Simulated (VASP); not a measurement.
# Br (Fm-3m) in VASP: notebook

Br is run at these levels: PBE; tasks: single point.

Everything below comes from runs of VASP 6.6.1. Logs are shortened: lines on timing, memory, paths and dates and some standing lists are left out, and cuts for length are marked.

## Step 1: The cell of the first run

It takes space group Fm-3m (No. 225, cubic). Conventional cell: a = 4.643 Å, b = 4.643 Å, c = 4.643 Å, α = 90.00°, β = 90.00°, γ = 90.00°. Br (site symmetry m-3m) has 12 Br at 3.28 Å within 4.3 Å.

## Step 2: Single point, PBE (volume scaled by 0.95)

Input file INCAR:

```
PREC     = Accurate       # precision mode
ENCUT    = 520            # plane-wave cutoff, eV
EDIFF    = 1E-6           # SCF threshold, eV
ISMEAR   = -1             # smearing method
SIGMA    = 0.03           # smearing width, eV
LREAL    = F              # projectors in reciprocal space
LASPH    = T              # aspherical terms in the spheres
NELM     = 60             # most SCF steps
ALGO     = Normal         # electronic algorithm
ISIF     = 2              # what is computed and relaxed
LWAVE    = F              # write WAVECAR
LCHARG   = T              # write CHGCAR
GGA      = PE             # functional
LELF     = T              # ELF
LVHAR    = T            
NBANDS   = 10             # bands
```

Input file KPOINTS:

```
regular mesh
0
Gamma
  16 16 16
```

Input file POSCAR:

```
Br
1.0
    0.0000000000      2.3216249341      2.3216249341
    2.3216249341      0.0000000000      2.3216249341
    2.3216249341      2.3216249341      0.0000000000
Br
1
Direct
    0.0000000000      0.0000000000      0.0000000000
```

Potentials or basis: VASP PAW PBE potentials, release 64 (Br).

On the command line:

```bash
$ cat potpaw_PBE.64/Br/POTCAR > POTCAR
$ mpirun -np 1 vasp_std > vasp.out
```

OUTCAR:

```text
PREC = Accurate
   ENCUT = 520
   EDIFF = 1E-6
   ISMEAR = -1
   LREAL = F
   LASPH = T
   NELM = 60
   ISIF = 2
   GGA = PE

 ion  position               nearest neighbor table
   1  0.000  0.000  0.000-

  LATTYP: Found a face centered cubic cell.
 ALAT       =     4.6432498682

  Lattice vectors:

 A1 = (   0.0000000000,   2.3216249341,   2.3216249341)
 A2 = (   2.3216249341,   0.0000000000,   2.3216249341)
 A3 = (   2.3216249341,   2.3216249341,   0.0000000000)

Analysis of symmetry for initial positions (statically):
=====================================================================
 Subroutine PRICEL returns:
 Original cell was already a primitive cell.

 Routine SETGRP: Setting up the symmetry group for a
 face centered cubic supercell.

 Subroutine GETGRP returns: Found 48 space group operations
 (whereof 48 operations were pure point group operations)
 out of a pool of 48 trial point group operations.

The static configuration has the point symmetry O_h .

Analysis of symmetry for dynamics (positions and initial velocities):
=====================================================================
 Subroutine PRICEL returns:
 Original cell was already a primitive cell.

 Routine SETGRP: Setting up the symmetry group for a
 face centered cubic supercell.

 Subroutine GETGRP returns: Found 48 space group operations
 (whereof 48 operations were pure point group operations)
 out of a pool of 48 trial point group operations.

The dynamic configuration has the point symmetry O_h .

 Subroutine INISYM returns: Found 48 space group operations
 (whereof 48 operations are pure point group operations),
 and found     1 'primitive' translations

----------------------------------------------------------------------------------------

                                     Primitive cell

  volume of cell :      25.0268

  direct lattice vectors                    reciprocal lattice vectors
     0.000000000  2.321624934  2.321624934    -0.215366398  0.215366398  0.215366398
     2.321624934  0.000000000  2.321624934     0.215366398 -0.215366398  0.215366398
     2.321624934  2.321624934  0.000000000     0.215366398  0.215366398 -0.215366398

  length of vectors
     3.283273469  3.283273469  3.283273469     0.373025544  0.373025544  0.373025544

  position of ions in fractional coordinates (direct lattice)
[... 73 lines left out ...]
   LSORBIT =      F    spin-orbit coupling
   LASPH  =      T    aspherical Exc in radial PAW
   ENCUT  =  520.0 eV  38.22 Ry    6.18 a.u.   6.10  6.10  6.10*2*pi/ulx,y,z
   NELM   =     60;   NELMIN=  2; NELMDL= -5     # of ELM steps
   EDIFF  = 0.1E-05   stopping-criterion for ELM
   LREAL  =      F    real-space projection
   EDIFFG = 0.1E-04   stopping-criterion for IOM
   NSW    =      0    number of steps for IOM
   IBRION =     -1    ionic relax: 0-MD 1-quasi-New 2-CG
   NFREE  =      0    steps in history (QN), initial steepest desc. (CG)
   ISIF   =      2    stress and relaxation
   ISYM   =      2    0-nonsym 1-usesym 2-fastsym
   POTIM  = 0.5000    time-step for ionic-motion
   TEBEG  =    0.0;   TEEND  =   0.0 temperature during run
   PSTRESS=    0.0 pullay stress
   NELECT =       7.0000    total number of electrons
   NUPDOWN=      -1.0000    fix difference up-down
   EMIN   =  10.00;   EMAX   =-10.00  energy-range for DOS
   EFERMI =   0.00;   METHOD = LEGACY
   ISMEAR =    -1;   SIGMA  =   0.03  broadening in eV -4-tet -1-fermi 0-gaus
   EFERMI_NEDOS =   21; number of points for ismear=-14 and -15
   IALGO  =     38    algorithm
   IMIX   =      4    mixing-type and parameters
     AMIX     =   0.40;   BMIX     =  1.00
     AMIX_MAG =   1.60;   BMIX_MAG =  1.00
  volume/ion in A,a.u.               =      25.03       168.89
  Fermi-wavevector in a.u.,A,eV,Ry     =   1.070628  2.023194 15.595614  1.146245
  Thomas-Fermi vector in A             =   2.206344
   LORBIT       =      0    0 simple, 1 ext, 2 COOP (PROOUT), +10 PAW based schemes
   GGA     = PE    functional components
   LHFCALC =     F    Hartree Fock is set to
   AEXX    =    0.0000 exact exchange contribution
   IVDW    =     0    specifies the selected vdW correction
   LEPSILON=     F    determine dielectric tensor
   LRPA    =     F    only Hartree local field effects (RPA)
 non-spin polarized calculation
  energy-cutoff  :      520.00
  volume of cell :       25.03
 maximum number of plane-waves:       692
   NGX = 13   NGY = 13   NGZ = 13

 number of electron       6.9999998 magnetization

 Free energy of the ion-electron system (eV)
  ---------------------------------------------------
  ext. energy  EPLUGINS =         0.00000000
  ---------------------------------------------------
  free energy    TOTEN  =        -0.97403229 eV

  energy without entropy =       -0.96885826  energy(sigma->0) =       -0.97144528

 E-fermi :   2.0929     XC(G=0):  -9.5597

 val. band max:        2.0909993729   @ k =   0.3750   0.1250   0.0000
 cond. band min:       2.0996657093   @ k =  -0.3750   0.0625   0.0000
 fundamental gap:      0.0086663364
 Fermi energy:         2.0928643536

 k-point     1 :       0.0000    0.0000    0.0000
  band No.  band energies     occupation
      1     -13.5062      2.00000
      2       3.0513      0.00000
      3       3.0513      0.00000
      4       3.0513      0.00000
      5      10.3956      0.00000
      6      14.6544      0.00000
      7      14.6544      0.00000
      8      14.6544      0.00000
      9      18.8319      0.00000
     10      19.0300      0.00000
[... 287 lines left out ...]
 k-point    24 :      -0.0625    0.0625    0.0000
  band No.  band energies     occupation
      1     -13.3832      2.00000
      2       2.3106      0.00141
      3       2.8332      0.00000
      4       3.0307      0.00000
      5      11.0706      0.00000
      6      14.0217      0.00000
      7      14.8499      0.00000
      8      15.0458      0.00000
      9      17.9639      0.00000
     10      18.7070      0.00000

 [... further k-points ...]
[... 5 lines left out ...]
  --------------------------------------------------------------------------------------
  -------------------------------------------------------------------------------------
  Total        0.2566904      0.2566904      0.2566904      0.0000000      0.0000000     -0.0000000
  in kB       16.4328955     16.4328955     16.4328955      0.0000000      0.0000000     -0.0000000
  external PRESSURE =      16.4328955 kB  Pullay stress =       0.0000000 kB

 VOLUME and BASIS-vectors are now :
 -----------------------------------------------------------------------------
  energy-cutoff  :      520.00
  volume of cell :       25.03
      direct lattice vectors                 reciprocal lattice vectors
     0.000000000  2.321624934  2.321624934    -0.215366398  0.215366398  0.215366398
     2.321624934  0.000000000  2.321624934     0.215366398 -0.215366398  0.215366398
     2.321624934  2.321624934  0.000000000     0.215366398  0.215366398 -0.215366398

 POSITION                                       TOTAL-FORCE (eV/Angst)
 -----------------------------------------------------------------------------------
      0.00000      0.00000      0.00000         0.000000      0.000000      0.000000
 -----------------------------------------------------------------------------------
    total drift:                                0.000000      0.000000     -0.000000

  FREE ENERGIE OF THE ION-ELECTRON SYSTEM (eV)
  ---------------------------------------------------
  free  energy   TOTEN  =        -0.9740322949 eV

  energy  without entropy=       -0.9688582626  energy(sigma->0) =       -0.97144528
```

Wall time 9.1 s (1 thread of Intel Xeon Platinum 8488C (Sapphire Rapids), shared host); peak memory 0.15 GiB.

What came out:

| Property | Result |
| --- | --- |
| Free energy | -0.9740 eV |
| Pressure | 1.6 GPa |

Levels at points of the mesh, in eV from the Fermi level:
```tsv
k point	band 2	band 3	band 4	band 5	band 6	band 7
(0.00, 0.00, 0.00)	0.96	0.96	0.96	8.30	12.56	12.56
(0.50, 0.00, 0.00)	-4.88	0.26	0.26	8.38	11.90	11.90
(0.50, 0.50, 0.00)	-4.35	-1.16	-1.16	6.47	7.66	19.23
```

Caveat: an odd number of electrons without spin polarisation forces a metal; a magnetic or distorted state may lie lower.

## Step 3: Single point, PBE (volume scaled by 0.975)

Input file INCAR:

```
SYSTEM = Br
ALGO = Normal
EDIFF = 1E-6
ENCUT = 520
GGA = PE
ISIF = 2
ISMEAR = -1
LASPH = .TRUE.
LCHARG = .FALSE.
LREAL = .FALSE.
LWAVE = .FALSE.
NBANDS = 10
NELM = 100
PREC = Accurate
SIGMA = 0.03
```

Input file KPOINTS:

```
k-points
0
G
  16 16 16
  0 0 0
```

Input file POSCAR:

```
Br
1.0
    0.0000000000      2.3418139904      2.3418139904
    2.3418139904      0.0000000000      2.3418139904
    2.3418139904      2.3418139904      0.0000000000
Br
1
Direct
    0.0000000000      0.0000000000      0.0000000000
```

Potentials or basis: VASP PAW PBE potentials, release 64 (Br).

On the command line:

```bash
$ cat potpaw_PBE.64/Br/POTCAR > POTCAR
$ mpirun -np 1 vasp_std > vasp.out
```

OUTCAR:

```text
SYSTEM = Br
   EDIFF = 1E-6
   ENCUT = 520
   GGA = PE
   ISIF = 2
   ISMEAR = -1
   LASPH = .TRUE.
   LREAL = .FALSE.
   NELM = 100
   PREC = Accurate

 ion  position               nearest neighbor table
   1  0.000  0.000  0.000-

  LATTYP: Found a face centered cubic cell.
 ALAT       =     4.6836279808

  Lattice vectors:

 A1 = (   0.0000000000,   2.3418139904,   2.3418139904)
 A2 = (   2.3418139904,   0.0000000000,   2.3418139904)
 A3 = (   2.3418139904,   2.3418139904,   0.0000000000)

Analysis of symmetry for initial positions (statically):
=====================================================================
 Subroutine PRICEL returns:
 Original cell was already a primitive cell.

 Routine SETGRP: Setting up the symmetry group for a
 face centered cubic supercell.

 Subroutine GETGRP returns: Found 48 space group operations
 (whereof 48 operations were pure point group operations)
 out of a pool of 48 trial point group operations.

The static configuration has the point symmetry O_h .

Analysis of symmetry for dynamics (positions and initial velocities):
=====================================================================
 Subroutine PRICEL returns:
[... 158 lines left out ...]
 cond. band min:       1.8136038906   @ k =   0.5000   0.1250   0.0000
 fundamental gap:      0.0076495518
 Fermi energy:         1.8076471831

 k-point     1 :       0.0000    0.0000    0.0000
  band No.  band energies     occupation
      1     -13.6205      2.00000
      2       2.7199      0.00000
      3       2.7199      0.00000
      4       2.7199      0.00000
      5       9.9531      0.00000
      6      14.3640      0.00000
      7      14.3640      0.00000
      8      14.3640      0.00000
      9      18.5163      0.00000
     10      18.6420      0.00000
[... 287 lines left out ...]
 k-point    24 :      -0.0625    0.0625    0.0000
  band No.  band energies     occupation
      1     -13.5035      2.00000
      2       2.0081      0.00250
      3       2.5140      0.00000
      4       2.7000      0.00000
      5      10.6152      0.00000
      6      13.7412      0.00000
      7      14.5562      0.00000
      8      14.7377      0.00000
      9      17.6079      0.00000
     10      18.3321      0.00000

 [... further k-points ...]
[... 5 lines left out ...]
  --------------------------------------------------------------------------------------
  -------------------------------------------------------------------------------------
  Total        0.1198854      0.1198854      0.1198854      0.0000000     -0.0000000      0.0000000
  in kB        7.4780731      7.4780731      7.4780731      0.0000000     -0.0000000      0.0000000
  external PRESSURE =       7.4780731 kB  Pullay stress =       0.0000000 kB

 VOLUME and BASIS-vectors are now :
 -----------------------------------------------------------------------------
  energy-cutoff  :      520.00
  volume of cell :       25.69
      direct lattice vectors                 reciprocal lattice vectors
     0.000000000  2.341813990  2.341813990    -0.213509699  0.213509699  0.213509699
     2.341813990  0.000000000  2.341813990     0.213509699 -0.213509699  0.213509699
     2.341813990  2.341813990  0.000000000     0.213509699  0.213509699 -0.213509699

 POSITION                                       TOTAL-FORCE (eV/Angst)
 -----------------------------------------------------------------------------------
      0.00000      0.00000      0.00000        -0.000000      0.000000      0.000000
 -----------------------------------------------------------------------------------
    total drift:                                0.000000      0.000000      0.000000

  FREE ENERGIE OF THE ION-ELECTRON SYSTEM (eV)
  ---------------------------------------------------
  free  energy   TOTEN  =        -0.9788919235 eV

  energy  without entropy=       -0.9734623879  energy(sigma->0) =       -0.97617716
```

OSZICAR:

```text
N       E                     dE             d eps       ncg     rms          rms(c)
DAV:   1     0.203132965186E+02    0.20313E+02   -0.29397E+03  2916   0.544E+02
DAV:   2    -0.190537390624E+00   -0.20504E+02   -0.20026E+02  3808   0.967E+01
DAV:   3    -0.976479422910E+00   -0.78594E+00   -0.76300E+00  3492   0.170E+01
DAV:   4    -0.978946944471E+00   -0.24675E-02   -0.24669E-02  3518   0.114E+00
DAV:   5    -0.978953131092E+00   -0.61866E-05   -0.61864E-05  3436   0.572E-02    0.370E+00
DAV:   6    -0.978649679795E+00    0.30345E-03   -0.13204E-03  3274   0.198E-01    0.226E+00
DAV:   7    -0.978915273257E+00   -0.26559E-03   -0.20938E-03  3250   0.263E-01    0.591E-02
DAV:   8    -0.978890592094E+00    0.24681E-04   -0.12777E-04  3246   0.537E-02    0.760E-03
DAV:   9    -0.978891614026E+00   -0.10219E-05   -0.24537E-06  3432   0.116E-02    0.298E-03
DAV:  10    -0.978891923546E+00   -0.30952E-06   -0.45176E-07  3058   0.467E-03
   1 F= -.97889192E+00 E0= -.97617716E+00  d E =-.542954E-02
```

stdout:

```text
POSCAR found type information on POSCAR Br
 POSCAR found :  1 types and       1 ions
 scaLAPACK will be used
 LDA part: xc-table for (Slater+PW92), standard interpolation
 POSCAR, INCAR and KPOINTS ok, starting setup
 FFT: planning ... GRIDC
 FFT: planning ... GRID_SOFT
 FFT: planning ... GRID
 WAVECAR not read
 entering main loop
```

Run time: 18 s. Hardware: 1 thread of Intel Xeon Platinum 8488C (Sapphire Rapids), shared host; peak memory 0.17 GiB.

Results:

```
Free energy : -0.9789 eV
Pressure    : 0.7 GPa
```

Caveat: an odd number of electrons without spin polarisation forces a metal; a magnetic or distorted state may lie lower.
